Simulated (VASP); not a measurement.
Crystal: SnWO5.

```
CELL_PARAMETERS angstrom
3.77745 0.00000 0.00000
0.00000 3.77745 0.00000
0.00000 0.00000 6.68768
ATOMIC_POSITIONS crystal
Sn 0.50000 0.50000 0.00000
W 0.00000 0.00000 0.50000
O 0.00000 0.50000 0.29635
O 0.00000 0.50000 0.70365
O 0.50000 0.00000 0.29635
O 0.50000 0.00000 0.70365
O 0.00000 0.00000 0.00000
```

| Quantity | Value |
| --- | --- |
| Program | VASP 6.6.1 |
| Task | relaxation of cell and atoms |
| Functional | PBEsol |
| Potentials or basis | VASP PAW PBE potentials, release 64 (Sn_d, W_sv, O) |
| Cutoff | 600 eV |
| k mesh | 6 × 6 × 4 |
| Occupations | fermi-dirac, width 0.03 eV |
| Spin | no spin polarisation |

At the start: pressure -41.2 GPa; volume 13.63 Å³/atom.

Question: How do energy, volume and symmetry change on relaxing?

Answer: Over 15 steps the energy falls by 825.9 meV/atom and the volume is 10.01 Å³/atom (-26.5 %); space group P4/mmm (No. 123, to 0.1 Å) before and after.

The path:
```csv
step,energy change (eV),largest force (eV/Å),pressure (GPa),volume (Å³)
1,0.0000,2.9379,-41.17,95.43
2,-1.6885,5.1458,104.67,54.76
3,-5.6017,0.5648,-3.86,68.82
4,-5.6181,0.3862,-0.68,68.04
5,-5.6192,0.2700,1.42,67.55
6,-5.6673,0.1566,1.92,67.84
7,-5.7578,0.2988,4.49,68.60
8,-5.7801,0.0233,0.29,69.84
9,-5.7805,0.0220,-0.38,70.04
10,-5.7805,0.0157,-0.29,70.01
11,-5.7808,0.0180,-0.19,70.01
12,-5.7811,0.0236,0.06,70.00
13,-5.7811,0.0245,0.10,70.00
14,-5.7812,0.0130,0.09,70.04
15,-5.7813,0.0040,0.07,70.10
```

Final structure:
```
Sn W O
1.0
     3.31003    0.00000    0.00000
     0.00000    3.31003    0.00000
     0.00000    0.00000    6.39794
Sn W O
1 1 5
Cartesian
  1.6550 1.6550 0.0000
  0.0000 3.3100 3.1990
  0.0000 1.6550 2.0399
  3.3100 1.6550 4.3580
  1.6550 3.3100 2.0399
  1.6550 0.0000 4.3580
  0.0000 3.3100 0.0000
```

Caveat: the volume moved by over 15 % at a fixed basis, so the end points are rough; the PAW data sets were made with another functional, which shifts forces and pressure a little.

The PBEsol cell relaxation behind this (7 atoms in its input) took 22 min (wall time) on one MPI rank of virtual AMD Turin. Launch command: `mpirun -np 1 vasp_std > vasp.out`. The host was shared with other jobs, which can slow a run.
